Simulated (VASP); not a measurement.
# Te in VASP: further runs

Te is run at these levels: PBEsol; tasks: single point.

Program: VASP 6.6.1. These are calculated values, not measurements. Logs are shortened: lines on timing, memory, paths and dates and some standing lists are left out, and cuts for length are marked.

## Step 1: The cell of the first run

The structure is orthorhombic, space group Pmma (No. 51). The conventional cell has a = 9.214 Å, b = 3.152 Å, c = 4.457 Å, α = 90.00°, β = 90.00°, γ = 90.00°. Te (site symmetry 2/m) has 6 Te at 3.14 to 3.27 Å within 4.1 Å. Within 4.1 Å of Te (site symmetry mm2) lie 6 Te at 3.14 to 3.27 Å.

## Step 2: Single point, PBEsol

INCAR

```
SYSTEM = Te
PREC     = Accurate       ! precision mode
ENCUT    = 500            ! plane-wave cutoff, eV
EDIFF    = 1E-6           ! SCF threshold, eV
ISMEAR   = -1             ! smearing method
SIGMA    = 0.1            ! smearing width, eV
LREAL    = .False.        ! projectors in reciprocal space
LASPH    = .True.         ! aspherical terms in the spheres
NELM     = 120            ! most SCF steps
ALGO     = Normal         ! electronic algorithm
ISIF     = 2              ! what is computed and relaxed
LWAVE    = .False.        ! write WAVECAR
LCHARG   = .True.         ! write CHGCAR
GGA      = PS             ! functional
LELF     = .True.         ! ELF
LVHAR    = .True.       
NBANDS   = 20             ! bands
GGA_COMPAT= .False.
```

KPOINTS

```
Automatic mesh
0
Gamma
  3 8 6
  0 0 0
```

POSCAR

```
Te
1.0
    9.2140158900      0.0000000000      0.0000000000
    0.0000000000      3.1522016400      0.0000000000
    0.0000000000      0.0000000000      4.4566412000
Te
4
Direct
    0.5000000000      0.5000000000      0.0000000000
    0.0000000000      0.5000000000      0.0000000000
    0.2500000000      0.5000000000      0.4793769000
    0.7500000000      0.5000000000      0.5206231000
```

Potentials or basis: VASP PAW PBE potentials, release 64 (Te).

Started as:

```bash
$ cat potpaw_PBE.64/Te/POTCAR > POTCAR
$ mpirun -np 1 vasp_std > vasp.out
```

OUTCAR:

```text
SYSTEM = Te
   PREC = Accurate
   ENCUT = 500
   EDIFF = 1E-6
   ISMEAR = -1
   LREAL = .False.
   LASPH = .True.
   NELM = 120
   ISIF = 2
   GGA = PS

 ion  position               nearest neighbor table
   1  0.500  0.500  0.000-   3 3.14   4 3.14   4 3.27   3 3.27
   2  0.000  0.500  0.000-   3 3.14   4 3.14   4 3.27   3 3.27
   3  0.250  0.500  0.479-   1 3.14   2 3.14   1 3.27   2 3.27
   4  0.750  0.500  0.521-   1 3.14   2 3.14   1 3.27   2 3.27

  LATTYP: Found a simple orthorhombic cell.
 ALAT       =     3.1522016400
 B/A-ratio  =     1.4138185652
 C/A-ratio  =     2.9230413985

  Lattice vectors:

 A1 = (   0.0000000000,   3.1522016400,   0.0000000000)
 A2 = (   0.0000000000,   0.0000000000,   4.4566412000)
 A3 = (   9.2140158900,   0.0000000000,   0.0000000000)

Analysis of symmetry for initial positions (statically):
=====================================================================
 Subroutine PRICEL returns:
 Original cell was already a primitive cell.

 Routine SETGRP: Setting up the symmetry group for a
 simple orthorhombic supercell.

 Subroutine GETGRP returns: Found  8 space group operations
 (whereof  4 operations were pure point group operations)
 out of a pool of  8 trial point group operations.

The static configuration has the point symmetry C_2h.
 The point group associated with its full space group is D_2h.

Analysis of symmetry for dynamics (positions and initial velocities):
=====================================================================
 Subroutine PRICEL returns:
 Original cell was already a primitive cell.

 Routine SETGRP: Setting up the symmetry group for a
 simple orthorhombic supercell.

 Subroutine GETGRP returns: Found  8 space group operations
 (whereof  4 operations were pure point group operations)
 out of a pool of  8 trial point group operations.

The dynamic configuration has the point symmetry C_2h.
 The point group associated with its full space group is D_2h.

 Subroutine INISYM returns: Found  8 space group operations
 (whereof  4 operations are pure point group operations),
 and found     1 'primitive' translations

----------------------------------------------------------------------------------------

                                     Primitive cell

  volume of cell :     129.4406

  direct lattice vectors                    reciprocal lattice vectors
     9.214015890  0.000000000  0.000000000     0.108530310  0.000000000  0.000000000
     0.000000000  3.152201640  0.000000000     0.000000000  0.317238589  0.000000000
     0.000000000  0.000000000  4.456641200     0.000000000  0.000000000  0.224384229

  length of vectors
     9.214015890  3.152201640  4.456641200     0.108530310  0.317238589  0.224384229

  position of ions in fractional coordinates (direct lattice)
     0.500000000  0.500000000  0.000000000
     0.000000000  0.500000000  0.000000000
     0.250000000  0.500000000  0.479376900
     0.750000000  0.500000000  0.520623100

  ion indices of the primitive-cell ions
   primitive index   ion index
                 1           1
                 2           2
                 3           3
                 4           4

----------------------------------------------------------------------------------------

 KPOINTS: Automatic mesh

Automatic generation of k-mesh.
 Grid dimensions read from file:
 generate k-points for:    3    8    6

 Generating k-lattice:

  Cartesian coordinates                     Fractional coordinates (reciprocal lattice)
     0.036176770  0.000000000  0.000000000     0.333333333  0.000000000  0.000000000
     0.000000000  0.039654824  0.000000000     0.000000000  0.125000000  0.000000000
     0.000000000  0.000000000  0.037397372     0.000000000  0.000000000  0.166666667

  Length of vectors
     0.036176770  0.039654824  0.037397372

  Shift w.r.t. Gamma in fractional coordinates (k-lattice)
     0.000000000  0.000000000  0.000000000

 Subroutine IBZKPT returns following result:
 ===========================================

 Found     40 irreducible k-points:

 Following reciprocal coordinates:
            Coordinates               Weight
  0.000000  0.000000  0.000000      1.000000
  0.333333  0.000000  0.000000      2.000000
  0.000000  0.125000  0.000000      2.000000
  0.333333  0.125000  0.000000      4.000000
  0.000000  0.250000  0.000000      2.000000
  0.333333  0.250000  0.000000      4.000000
[... 16 lines left out ...]
  0.000000  0.125000  0.333333      4.000000
  0.333333  0.125000  0.333333      8.000000
 [... further k-points ...]
   k-points           NKPTS =     40   k-points in BZ     NKDIM =     40   number of bands    NBANDS=     20
   number of dos      NEDOS =    301   number of ions     NIONS =      4
   total plane-waves  NPLWV =  60480
   dimension x,y,z NGX =    70 NGY =   24 NGZ =   36
   dimension x,y,z NGXF=   140 NGYF=   48 NGZF=   72
   ions per type =               4
   NGX,Y,Z   is equivalent  to a cutoff of  12.63, 12.66, 13.43 a.u.
   NGXF,Y,Z  is equivalent  to a cutoff of  25.26, 25.32, 26.86 a.u.
 SYSTEM =  Te
   PREC   = accura    normal or accurate (medium, high low for compatibility)
   ISTART =      0    job   : 0-new  1-cont  2-samecut
   ICHARG =      2    charge: 1-file 2-atom 10-const
   ISPIN  =      1    spin polarized calculation?
   LNONCOLLINEAR =      F non collinear calculations
   LSORBIT =      F    spin-orbit coupling
   LASPH  =      T    aspherical Exc in radial PAW
   ENCUT  =  500.0 eV  36.75 Ry    6.06 a.u.  16.80  5.75  8.13*2*pi/ulx,y,z
   NELM   =    120;   NELMIN=  2; NELMDL= -5     # of ELM steps
   EDIFF  = 0.1E-05   stopping-criterion for ELM
   LREAL  =      F    real-space projection
   EDIFFG = 0.1E-04   stopping-criterion for IOM
   NSW    =      0    number of steps for IOM
   IBRION =     -1    ionic relax: 0-MD 1-quasi-New 2-CG
   NFREE  =      0    steps in history (QN), initial steepest desc. (CG)
   ISIF   =      2    stress and relaxation
   ISYM   =      2    0-nonsym 1-usesym 2-fastsym
   POTIM  = 0.5000    time-step for ionic-motion
   TEBEG  =    0.0;   TEEND  =   0.0 temperature during run
   PSTRESS=    0.0 pullay stress
   NELECT =      24.0000    total number of electrons
   NUPDOWN=      -1.0000    fix difference up-down
   EMIN   =  10.00;   EMAX   =-10.00  energy-range for DOS
[... 14 lines left out ...]
   IVDW    =     0    specifies the selected vdW correction
   LEPSILON=     F    determine dielectric tensor
   LRPA    =     F    only Hartree local field effects (RPA)
 non-spin polarized calculation
  energy-cutoff  :      500.00
  volume of cell :      129.44
 maximum number of plane-waves:      3326
 NGX is ok and might be reduce to    70

 number of electron      23.9999998 magnetization

 Free energy of the ion-electron system (eV)
  ---------------------------------------------------
  ext. energy  EPLUGINS =         0.00000000
  ---------------------------------------------------
  free energy    TOTEN  =       -14.02785686 eV

  energy without entropy =      -13.94997920  energy(sigma->0) =      -13.98891803

 E-fermi :   6.4588     XC(G=0):  -9.4720

 val. band max:        6.4274556485   @ k =   0.3333   0.0000   0.3333
 cond. band min:       6.4695264402   @ k =   0.3333   0.3750   0.0000
 fundamental gap:      0.0420707918
 Fermi energy:         6.4588464190

 k-point     1 :       0.0000    0.0000    0.0000
  band No.  band energies     occupation
      1      -7.2744      2.00000
      2      -5.9321      2.00000
      3      -5.9284      2.00000
      4      -3.8440      2.00000
      5       1.7795      2.00000
      6       2.1397      2.00000
[... 12 lines left out ...]
     19      12.4225      0.00000
     20      12.8996      0.00000

 k-point     2 :       0.3333    0.0000    0.0000
  band No.  band energies     occupation
      1      -7.1165      2.00000
      2      -6.6545      2.00000
      3      -5.0430      2.00000
      4      -4.2134      2.00000
      5       2.0864      2.00000
      6       2.3140      2.00000
[... 12 lines left out ...]
     19      12.9264      0.00000
     20      13.3479      0.00000

 k-point     3 :       0.0000    0.1250    0.0000
  band No.  band energies     occupation
      1      -7.0808      2.00000
      2      -5.7375      2.00000
      3      -5.7338      2.00000
      4      -3.6440      2.00000
      5       1.9570      2.00000
      6       2.3169      2.00000
[... 12 lines left out ...]
     19      12.7016      0.00000
     20      13.3740      0.00000

 k-point     4 :       0.3333    0.1250    0.0000
  band No.  band energies     occupation
      1      -6.9228      2.00000
      2      -6.4605      2.00000
      3      -4.8470      2.00000
      4      -4.0151      2.00000
      5       2.2667      2.00000
      6       2.4915      2.00000
[... 12 lines left out ...]
     19      13.6219      0.00000
     20      13.7467      0.00000

 k-point     5 :       0.0000    0.2500    0.0000
  band No.  band energies     occupation
      1      -6.5361      2.00000
      2      -5.1886      2.00000
      3      -5.1848      2.00000
      4      -3.0744      2.00000
      5       2.4400      2.00000
      6       2.7983      2.00000
[... 12 lines left out ...]
     19      13.1769      0.00000
     20      13.3228      0.00000

 k-point     6 :       0.3333    0.2500    0.0000
  band No.  band energies     occupation
      1      -6.3778      2.00000
      2      -5.9143      2.00000
      3      -4.2925      2.00000
      4      -3.4516      2.00000
      5       2.7593      2.00000
      6       2.9734      2.00000
[... 12 lines left out ...]
     19      13.2417      0.00000
     20      13.6102      0.00000

 k-point     7 :       0.0000    0.3750    0.0000
  band No.  band energies     occupation
      1      -5.8091      2.00000
      2      -4.4522      2.00000
      3      -4.4481      2.00000
      4      -2.2898      2.00000
      5       1.2053      2.00000
      6       2.4672      2.00000
[... 12 lines left out ...]
     19      11.6949      0.00000
     20      12.2223      0.00000
[... 277 lines left out ...]
 k-point    20 :       0.3333    0.5000    0.1667
  band No.  band energies     occupation
      1      -5.0859      2.00000
      2      -4.6402      2.00000
      3      -3.1505      2.00000
      4      -2.4659      2.00000
      5       0.6195      2.00000
      6       1.0308      2.00000
[... 12 lines left out ...]
     19      11.1638      0.00000
     20      11.9439      0.00000

 k-point    21 :       0.0000    0.0000    0.3333
  band No.  band energies     occupation
      1      -6.6361      2.00000
      2      -5.6912      2.00000
      3      -5.6731      2.00000
      4      -4.9459      2.00000
      5       0.8573      2.00000
      6       0.8790      2.00000
[... 12 lines left out ...]
     19      14.4787      0.00000
     20      14.4975      0.00000

 k-point    22 :       0.3333    0.0000    0.3333
  band No.  band energies     occupation
      1      -6.5094      2.00000
      2      -6.1585      2.00000
      3      -5.2523      2.00000
      4      -5.0108      2.00000
      5       0.7059      2.00000
      6       1.3753      2.00000
[... 12 lines left out ...]
     19      13.5180      0.00000
     20      13.6150      0.00000

 k-point    23 :       0.0000    0.1250    0.3333
  band No.  band energies     occupation
      1      -6.4422      2.00000
      2      -5.4962      2.00000
      3      -5.4779      2.00000
      4      -4.7495      2.00000
      5       1.0434      2.00000
      6       1.0654      2.00000
[... 12 lines left out ...]
     19      14.0429      0.00000
     20      15.0901      0.00000

 k-point    24 :       0.3333    0.1250    0.3333
  band No.  band energies     occupation
      1      -6.3154      2.00000
      2      -5.9641      2.00000
      3      -5.0564      2.00000
      4      -4.8145      2.00000
      5       0.8912      2.00000
      6       1.5591      2.00000
[... 12 lines left out ...]
     19      13.8367      0.00000
     20      14.3931      0.00000

 [... further k-points ...]
[... 5 lines left out ...]
  --------------------------------------------------------------------------------------
  -------------------------------------------------------------------------------------
  Total       -1.1909759     -1.3980687     -1.0183146      0.0000000      0.0000000      0.0000000
  in kB      -14.7415431    -17.3048757    -12.6043928      0.0000000      0.0000000      0.0000000
  external PRESSURE =     -14.8836039 kB  Pullay stress =       0.0000000 kB

 VOLUME and BASIS-vectors are now :
 -----------------------------------------------------------------------------
  energy-cutoff  :      500.00
  volume of cell :      129.44
      direct lattice vectors                 reciprocal lattice vectors
     9.214015890  0.000000000  0.000000000     0.108530310  0.000000000  0.000000000
     0.000000000  3.152201640  0.000000000     0.000000000  0.317238589  0.000000000
     0.000000000  0.000000000  4.456641200     0.000000000  0.000000000  0.224384229

 POSITION                                       TOTAL-FORCE (eV/Angst)
 -----------------------------------------------------------------------------------
      4.60701      1.57610      0.00000         0.000000      0.000000      0.000000
      0.00000      1.57610      0.00000         0.000000      0.000000      0.000000
      2.30350      1.57610      2.13641         0.000000      0.000000      0.028035
      6.91051      1.57610      2.32023         0.000000      0.000000     -0.028035
 -----------------------------------------------------------------------------------
    total drift:                                0.000000     -0.000000     -0.000000

  FREE ENERGIE OF THE ION-ELECTRON SYSTEM (eV)
  ---------------------------------------------------
  free  energy   TOTEN  =       -14.0278568562 eV

  energy  without entropy=      -13.9499791975  energy(sigma->0) =      -13.98891803
```

Run time: 64 s. Hardware: 1 thread of Intel Xeon 8481C, shared host; peak memory 0.27 GiB.

Results:

```
Free energy            : -14.0279 eV
Pressure               : -1.5 GPa
Largest force          : 0.028 eV/Å
Band gap on the k mesh : zero (bands 12 and 13 overlap by 3.99 eV)
```

Forces on the atoms (eV/Å):
```
Te   0.000  0.000  0.000
Te   0.000  0.000  0.000
Te   0.000  0.000  0.028
Te   0.000  0.000 -0.028
```

Levels at points of the mesh, in eV from the Fermi level:
```tsv
k point	band 9	band 10	band 11	band 12	band 13	band 14	band 15	band 16
(0.00, 0.00, 0.00)	-2.43	-2.42	0.99	1.15	1.42	2.01	2.58	2.59
(0.00, 0.50, 0.00)	-3.12	-2.77	-0.95	-0.92	-0.63	-0.61	2.48	2.64
(0.00, 0.00, 0.50)	-2.64	-2.64	2.38	2.40	2.52	2.62	2.77	2.88
(0.00, 0.50, 0.50)	-4.37	-4.35	-1.13	-1.12	-0.82	-0.82	2.00	2.01
```

Caveat: the PAW data sets were made with another functional, which shifts forces and pressure a little; spin-orbit coupling is left out, which moves the levels of the heavy elements.

## Step 3: Single point, PBEsol

INCAR

```
SYSTEM = Te
PREC = Accurate
ENCUT = 500
EDIFF = 1E-6
ISMEAR = -1
SIGMA = 0.1
LREAL = .False.
LASPH = .True.
NELM = 120
ALGO = Normal
ISIF = 2
LWAVE = .False.
LCHARG = .True.
GGA = PS
LELF = .True.
LVHAR = .True.
NBANDS = 20
GGA_COMPAT = .False.
```

KPOINTS

```
regular mesh
0
Gamma
  3 8 6
  0 0 0
```

POSCAR: that of step 2 with these lines changed.

```diff
@@ -8,3 +8,3 @@
 Direct
-    0.5000000000      0.5000000000      0.0000000000
+    0.5000000000      0.5000000000      0.0022438423
     0.0000000000      0.5000000000      0.0000000000
```

Potentials or basis: VASP PAW PBE potentials, release 64 (Te).

Started as:

```bash
$ cat potpaw_PBE.64/Te/POTCAR > POTCAR
$ mpirun -np 1 vasp_std > vasp.out
```

Wall time 1.7 min (1 thread of Intel Xeon 8481C, shared host); peak memory 0.28 GiB.

The run converged. Its results:

```
Free energy            : -14.0278 eV
Pressure               : -1.5 GPa
Largest force          : 0.046 eV/Å
Band gap on the k mesh : zero (bands 12 and 13 overlap by 3.99 eV)
```

Forces in eV/Å, atoms in the order of the input:
```
Te   0.001  0.000 -0.019
Te  -0.003  0.000 -0.016
Te   0.001  0.000  0.046
Te   0.001  0.000 -0.011
```

Stress tensor (GPa, compression positive):
```
-1.47  0.00  0.00
 0.00 -1.73  0.00
 0.00  0.00 -1.26
```

Levels at points of the mesh, in eV from the Fermi level:
| k point | band 8 | band 9 | band 10 | band 11 | band 12 | band 13 | band 14 | band 15 | band 16 | band 17 |
| --- | --- | --- | --- | --- | --- | --- | --- | --- | --- | --- |
| (0.00, 0.00, 0.00) | -2.50 | -2.43 | -2.42 | 0.99 | 1.15 | 1.42 | 2.01 | 2.58 | 2.59 | 4.07 |
| (0.00, 0.50, 0.00) | -3.18 | -3.12 | -2.77 | -0.95 | -0.92 | -0.62 | -0.61 | 2.48 | 2.64 | 4.10 |
| (0.00, 0.00, 0.50) | -2.69 | -2.64 | -2.63 | 2.38 | 2.40 | 2.52 | 2.62 | 2.77 | 2.88 | 7.22 |
| (0.00, 0.50, 0.50) | -4.51 | -4.37 | -4.35 | -1.15 | -1.11 | -0.82 | -0.82 | 2.00 | 2.01 | 3.81 |

Caveat: the PAW data sets were made with another functional, which shifts forces and pressure a little; spin-orbit coupling is left out, which moves the levels of the heavy elements.

## Step 4: Single point, PBEsol

INCAR

```
SYSTEM = Te
PREC     = Accurate       ! precision mode
ENCUT    = 500            ! plane-wave cutoff, eV
EDIFF    = 1E-6           ! SCF threshold, eV
ISMEAR   = -1             ! smearing method
SIGMA    = 0.1            ! smearing width, eV
LREAL    = .False.        ! projectors in reciprocal space
LASPH    = .True.         ! aspherical terms in the spheres
NELM     = 120            ! most SCF steps
ALGO     = Normal         ! electronic algorithm
ISIF     = 2              ! what is computed and relaxed
LWAVE    = .False.        ! write WAVECAR
LCHARG   = .True.         ! write CHGCAR
GGA      = PS             ! functional
LELF     = .True.         ! ELF
LVHAR    = .True.       
NBANDS   = 20             ! bands
GGA_COMPAT= .False.
```

KPOINTS

```
Automatic mesh
0
Gamma
  3 8 6
  0 0 0
```

POSCAR: that of step 3 with these lines changed.

```diff
@@ -8,3 +8,3 @@
 Direct
-    0.5000000000      0.5000000000      0.0022438423
+    0.5000000000      0.5000000000     -0.0022438423
     0.0000000000      0.5000000000      0.0000000000
```

Started as:

```bash
$ cat potpaw_PBE.64/Te/POTCAR > POTCAR
$ mpirun -np 1 vasp_std > vasp.out
```

Wall time 97 s (1 thread of Intel Xeon 8481C, shared host); peak memory 0.28 GiB.

Results (log left out):

```
Free energy            : -14.0278 eV
Pressure               : -1.5 GPa
Largest force          : 0.046 eV/Å
Band gap on the k mesh : zero (bands 12 and 13 overlap by 3.99 eV)
```

Forces on the atoms (eV/Å):
```
Te  -0.001  0.000  0.019
Te   0.003  0.000  0.016
Te  -0.001  0.000  0.011
Te  -0.001  0.000 -0.046
```

Stress tensor (GPa, compression positive):
```
-1.47  0.00  0.00
 0.00 -1.73  0.00
 0.00  0.00 -1.26
```

Levels at points of the mesh, in eV from the Fermi level:
| k point | band 8 | band 9 | band 10 | band 11 | band 12 | band 13 | band 14 | band 15 | band 16 | band 17 |
| --- | --- | --- | --- | --- | --- | --- | --- | --- | --- | --- |
| (0.00, 0.00, 0.00) | -2.50 | -2.43 | -2.42 | 0.99 | 1.15 | 1.42 | 2.01 | 2.58 | 2.59 | 4.07 |
| (0.00, 0.50, 0.00) | -3.18 | -3.12 | -2.77 | -0.95 | -0.92 | -0.62 | -0.61 | 2.48 | 2.64 | 4.10 |
| (0.00, 0.00, 0.50) | -2.69 | -2.64 | -2.63 | 2.38 | 2.40 | 2.52 | 2.62 | 2.77 | 2.88 | 7.22 |
| (0.00, 0.50, 0.50) | -4.51 | -4.37 | -4.35 | -1.15 | -1.11 | -0.82 | -0.82 | 2.00 | 2.01 | 3.81 |

Caveat: the PAW data sets were made with another functional, which shifts forces and pressure a little; spin-orbit coupling is left out, which moves the levels of the heavy elements.

The gap in the log of VASP goes by the Fermi energy; the results here count the filled bands.